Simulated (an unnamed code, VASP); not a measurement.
**ScSb2P3: VASP beside the unnamed code**

```
Sc Sb P
1.0
     3.54842    0.00000    0.00000
     0.00000    3.54842    0.00000
     0.00000    0.00000   10.63053
Sc Sb P
1 2 3
Direct
  0.00000 0.00000 0.00000
  0.50000 0.50000 0.26162
  0.50000 0.50000 0.73838
  0.00000 0.50000 0.50000
  0.50000 0.00000 0.50000
  0.50000 0.50000 0.00000
```

Alike in both runs: functional PBE; k mesh 6 × 6 × 2; occupations gaussian, width 0.1 eV; no spin polarisation.

The unnamed code relaxed the structure, and its values are those at the end. VASP's run is a single point on that final structure, the one shown.

|  | VASP | unnamed code |
| --- | --- | --- |
| version | VASP 6.6.1 | unnamed code |
| potentials or method | VASP PAW PBE potentials, release 64 (Sc_sv, Sb, P) | scalar-relativistic, plane waves, PAW |
| plane-wave cutoff (eV) | 520 | 420 |
| valence electrons in the cell | 36 | 56 |

The unnamed code gave:

```
gap on the k mesh at the Fermi level (eV) : none
pressure (GPa)                            : 0.2
rms of the force components (eV/Å)        : 0.011
```

Task: Estimate VASP's values.

Result: gap on the k mesh at the Fermi level (eV): none; pressure (GPa): 0.1; rms of the force components (eV/Å): 0.016.

A gap of «none» marks a metal or a gap that the smearing closes. VASP's potentials hold 36 valence electrons a cell and the unnamed code's 56, so a difference there can come from the potentials and not from the codes.

Neither program's run includes spin-orbit coupling.

Time and hardware:

- unnamed code: 16 s of wall time on 1 thread of an AMD EPYC 7R43 (Zen 3), started by `dft run input.yaml --threads 1 --pin off --max-ram 2560MiB --backend cpu --events-out ev --progress --plain --runs-dir out`.

Each run was timed once on a shared host, so it is rough. The unnamed code's time covers its whole relaxation, of 4 steps. The unnamed code was a development build.
